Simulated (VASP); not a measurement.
# Si2Br3 (P6/mmm) in VASP: further runs

Si2Br3 is run at these levels: PBE; tasks: relaxation of cell and atoms, single point.

Program: VASP 6.6.1. These are calculated values, not measurements. Logs are shortened: lines on timing, memory, paths and dates and some standing lists are left out, and cuts for length are marked.

## Step 1: The cell of the first run

The structure is hexagonal, space group P6/mmm (No. 191). Conventional cell: a = 7.294 Å, b = 7.294 Å, c = 3.773 Å, α = 90.00°, β = 90.00°, γ = 120.00°. Si (site symmetry -6m2) has 6 Br at 2.83 Å and 2 Si at 3.77 Å within 3.8 Å. Within 3.8 Å of Br (site symmetry mmm) lie 4 Si at 2.83 Å and 6 Br at 3.65 to 3.77 Å.

The cell was generated, and may not be a known phase.

## Step 2: Relaxation of cell and atoms, PBE

INCAR

```
PREC = Accurate
ENCUT = 600
EDIFF = 1E-6
ISMEAR = 0
SIGMA = 0.1
LREAL = False
LASPH = True
NELM = 80
ALGO = Normal
ISIF = 3
LWAVE = False
LCHARG = False
GGA = PE
IBRION = 2
NSW = 90
EDIFFG = -0.04
```

KPOINTS

```
regular mesh
0
Gamma
  3 3 4
```

POSCAR

```
Si2Br3
1.0
    7.2936967316      0.0000000000      0.0000000000
   -3.6468483658      6.3165266570      0.0000000000
    0.0000000000      0.0000000000      3.7733306144
Si Br
2 3
Direct
    0.3333333333      0.6666666667      0.5000000000
    0.6666666667      0.3333333333      0.5000000000
    0.5000000000      0.0000000000      0.0000000000
    0.0000000000      0.5000000000      0.0000000000
    0.5000000000      0.5000000000      0.0000000000
```

Potentials or basis: VASP PAW PBE potentials, release 64 (Si, Br).

Run with:

```bash
> cat potpaw_PBE.64/Si/POTCAR potpaw_PBE.64/Br/POTCAR > POTCAR
> mpirun -np 1 vasp_std > vasp.out
```

OUTCAR:

```text
PREC = Accurate
   ENCUT = 600
   EDIFF = 1E-6
   ISMEAR = 0
   LREAL = False
   LASPH = True
   NELM = 80
   ISIF = 3
   GGA = PE
   IBRION = 2
   NSW = 90
   EDIFFG = -0.04

 ion  position               nearest neighbor table
   1  0.333  0.667  0.500-   3 2.83   3 2.83   4 2.83   4 2.83   5 2.83   5 2.83
   2  0.667  0.333  0.500-   3 2.83   3 2.83   4 2.83   4 2.83   5 2.83   5 2.83
   3  0.500  0.000  0.000-   1 2.83   2 2.83   1 2.83   2 2.83
   4  0.000  0.500  0.000-   1 2.83   2 2.83   1 2.83   2 2.83
   5  0.500  0.500  0.000-   1 2.83   2 2.83   1 2.83   2 2.83

  LATTYP: Found a hexagonal cell.
 ALAT       =     7.2936967316
 C/A-ratio  =     0.5173413090

  Lattice vectors:

 A1 = (   7.2936967316,   0.0000000000,   0.0000000000)
 A2 = (  -3.6468483658,   6.3165266570,   0.0000000000)
 A3 = (   0.0000000000,   0.0000000000,   3.7733306144)

Analysis of symmetry for initial positions (statically):
=====================================================================
 Subroutine PRICEL returns:
 Original cell was already a primitive cell.

 Routine SETGRP: Setting up the symmetry group for a
 hexagonal supercell.

 Subroutine GETGRP returns: Found 24 space group operations
 (whereof 24 operations were pure point group operations)
 out of a pool of 24 trial point group operations.

The static configuration has the point symmetry D_6h.

Analysis of symmetry for dynamics (positions and initial velocities):
=====================================================================
 Subroutine PRICEL returns:
 Original cell was already a primitive cell.

 Routine SETGRP: Setting up the symmetry group for a
 hexagonal supercell.

 Subroutine GETGRP returns: Found 24 space group operations
 (whereof 24 operations were pure point group operations)
 out of a pool of 24 trial point group operations.

The dynamic configuration has the point symmetry D_6h.

 Subroutine INISYM returns: Found 24 space group operations
 (whereof 24 operations are pure point group operations),
 and found     1 'primitive' translations

----------------------------------------------------------------------------------------

                                     Primitive cell

  volume of cell :     173.8405

  direct lattice vectors                    reciprocal lattice vectors
     7.293696732  0.000000000  0.000000000     0.137104686  0.079157427  0.000000000
[... 65 lines left out ...]
   NGXF,Y,Z  is equivalent  to a cutoff of  27.35, 27.35, 26.43 a.u.
 SYSTEM =  unknown system
   PREC   = accura    normal or accurate (medium, high low for compatibility)
   ISTART =      0    job   : 0-new  1-cont  2-samecut
   ICHARG =      2    charge: 1-file 2-atom 10-const
   ISPIN  =      1    spin polarized calculation?
   LNONCOLLINEAR =      F non collinear calculations
   LSORBIT =      F    spin-orbit coupling
   LASPH  =      T    aspherical Exc in radial PAW
   ENCUT  =  600.0 eV  44.10 Ry    6.64 a.u.  14.57 14.57  7.54*2*pi/ulx,y,z
   NELM   =     80;   NELMIN=  2; NELMDL= -5     # of ELM steps
   EDIFF  = 0.1E-05   stopping-criterion for ELM
   LREAL  =      F    real-space projection
   EDIFFG = -.4E-01   stopping-criterion for IOM
   NSW    =     90    number of steps for IOM
   IBRION =      2    ionic relax: 0-MD 1-quasi-New 2-CG
   NFREE  =      1    steps in history (QN), initial steepest desc. (CG)
   ISIF   =      3    stress and relaxation
   ISYM   =      2    0-nonsym 1-usesym 2-fastsym
   POTIM  = 0.5000    time-step for ionic-motion
   TEBEG  =    0.0;   TEEND  =   0.0 temperature during run
   PSTRESS=    0.0 pullay stress
   NELECT =      29.0000    total number of electrons
   NUPDOWN=      -1.0000    fix difference up-down
   EMIN   =  10.00;   EMAX   =-10.00  energy-range for DOS
   EFERMI =   0.00;   METHOD = LEGACY
   ISMEAR =     0;   SIGMA  =   0.10  broadening in eV -4-tet -1-fermi 0-gaus
   EFERMI_NEDOS =   21; number of points for ismear=-14 and -15
   IALGO  =     38    algorithm
   IMIX   =      4    mixing-type and parameters
     AMIX     =   0.40;   BMIX     =  1.00
     AMIX_MAG =   1.60;   BMIX_MAG =  1.00
  volume/ion in A,a.u.               =      34.77       234.63
  Fermi-wavevector in a.u.,A,eV,Ry     =   0.901206  1.703032 11.050264  0.812171
  Thomas-Fermi vector in A             =   2.024258
   LORBIT       =      0    0 simple, 1 ext, 2 COOP (PROOUT), +10 PAW based schemes
   GGA     = PE    functional components
   LHFCALC =     F    Hartree Fock is set to
   AEXX    =    0.0000 exact exchange contribution
   IVDW    =     0    specifies the selected vdW correction
   LEPSILON=     F    determine dielectric tensor
   LRPA    =     F    only Hartree local field effects (RPA)
 conjugate gradient relaxation of ions
 non-spin polarized calculation
 Gauss-broadening in eV      SIGMA  =   0.10
  energy-cutoff  :      600.00
  volume of cell :      173.84
 maximum number of plane-waves:      5853
 NGX is ok and might be reduce to    60

--------------------------------------- Ionic step        1  -------------------------------------------

 number of electron      28.9999993 magnetization

 Free energy of the ion-electron system (eV)
  ---------------------------------------------------
  ext. energy  EPLUGINS =         0.00000000
  ---------------------------------------------------
  free energy    TOTEN  =       -15.09255244 eV

  energy without entropy =      -15.07111824  energy(sigma->0) =      -15.08183534

------------------------ aborting loop because EDIFF is reached ----------------------------------------

  FORCE on cell =-STRESS in cart. coord.  units (eV):
  Direction    XX          YY          ZZ          XY          YZ          ZX
  --------------------------------------------------------------------------------------
  -------------------------------------------------------------------------------------
  Total        0.9833213      0.9833213     -2.0597970      0.0000000     -0.0000000      0.0000000
  in kB        9.0626484      9.0626484    -18.9838416      0.0000000     -0.0000000      0.0000000
  external PRESSURE =      -0.2861816 kB  Pullay stress =       0.0000000 kB
[... 143 lines left out ...]
--------------------------------------- Ionic step        5  -------------------------------------------

 number of electron      29.0000003 magnetization

 Free energy of the ion-electron system (eV)
  ---------------------------------------------------
  ext. energy  EPLUGINS =         0.00000000
  ---------------------------------------------------
  free energy    TOTEN  =       -15.15454915 eV

  energy without entropy =      -15.13536800  energy(sigma->0) =      -15.14495857

 E-fermi :   2.1052     XC(G=0):  -7.1458

 val. band max:        1.9744116280   @ k =   0.0000   0.0000   0.0000
 cond. band min:       2.1189386548   @ k =   0.3333   0.0000   0.2500
 fundamental gap:      0.1445270268
 Fermi energy:         2.1052415110

 k-point     1 :       0.0000    0.0000    0.0000
  band No.  band energies     occupation
      1     -14.8082      2.00000
      2     -14.2141      2.00000
      3     -14.2141      2.00000
      4      -7.6951      2.00000
      5      -4.4047      2.00000
      6      -3.5580      2.00000
[... 210 lines left out ...]
  FREE ENERGIE OF THE ION-ELECTRON SYSTEM (eV)
  ---------------------------------------------------
  free  energy   TOTEN  =       -15.1545491501 eV

  energy  without entropy=      -15.1353679975  energy(sigma->0) =      -15.14495857

 reached required accuracy - stopping structural energy minimisation
```

CONTCAR:

```text
Si2Br3
   1.00000000000000
     7.4721929040780299    0.0000000000000000    0.0000000000000000
    -3.7360964520390150    6.4711088768394420   -0.0000000000000000
     0.0000000000000000   -0.0000000000000000    3.6409682692774910
  Si              Br
     2     3
Direct
     0.3333333332999970    0.6666666667000030    0.5000000000000000
     0.6666666667000030    0.3333333332999970    0.5000000000000000
     0.5000000000000000    0.0000000000000000    0.0000000000000000
     0.0000000000000000    0.5000000000000000    0.0000000000000000
     0.5000000000000000    0.5000000000000000    0.0000000000000000

  0.00000000E+00  0.00000000E+00  0.00000000E+00
  0.00000000E+00  0.00000000E+00  0.00000000E+00
  0.00000000E+00  0.00000000E+00  0.00000000E+00
  0.00000000E+00  0.00000000E+00  0.00000000E+00
  0.00000000E+00  0.00000000E+00  0.00000000E+00
```

Run time: 2 min. Hardware: 1 thread of Intel Xeon Platinum 8488C (Sapphire Rapids), shared host; peak memory 0.33 GiB.

What came out:

| Item | Value |
| --- | --- |
| Free energy | -15.1545 eV |
| Relaxed volume | 35.21 Å³/atom |
| Relaxed cell | a = 7.472 Å, b = 7.472 Å, c = 3.641 Å, α = 90.00°, β = 90.00°, γ = 120.00° |
| Space group after relaxing (to 0.1 Å) | P6/mmm (No. 191) |
| Energy gained by relaxing | 12.4 meV/atom |
| Ionic steps | 5 |
| Pressure after relaxing | 0.0 GPa |
| Band gap on the k mesh | zero (an odd number of electrons rules out a gap without spin polarisation) |

The path:
```tsv
step	energy change (eV)	largest force (eV/Å)	pressure (GPa)	volume (Å³)
1	0.0000	0.0000	-0.03	173.84
2	-0.0452	0.0000	0.18	173.63
3	-0.0582	0.0000	0.39	173.40
4	-0.0584	0.0000	0.42	173.36
5	-0.0620	0.0000	0.02	176.05
```

Final structure:
```xyz
5
Lattice="7.4722 0.0000 0.0000 -3.7361 6.4711 0.0000 0.0000 0.0000 3.6410" Properties=species:S:1:pos:R:3 pbc="T T T"
Si    0.0000    4.3141    1.8205
Si    3.7361    2.1570    1.8205
Br    3.7361    0.0000    0.0000
Br   -1.8680    3.2356    0.0000
Br    1.8680    3.2356    0.0000
```

Caveat: the k points lie up to 0.43 Å⁻¹ apart in the final cell, too coarse for converged energies and pressures of a metal; an odd number of electrons without spin polarisation forces a metal; a magnetic or distorted state may lie lower.

(Part 1 of 2 ends here.)

The gap in the log of VASP goes by the Fermi energy; the results here count the filled bands.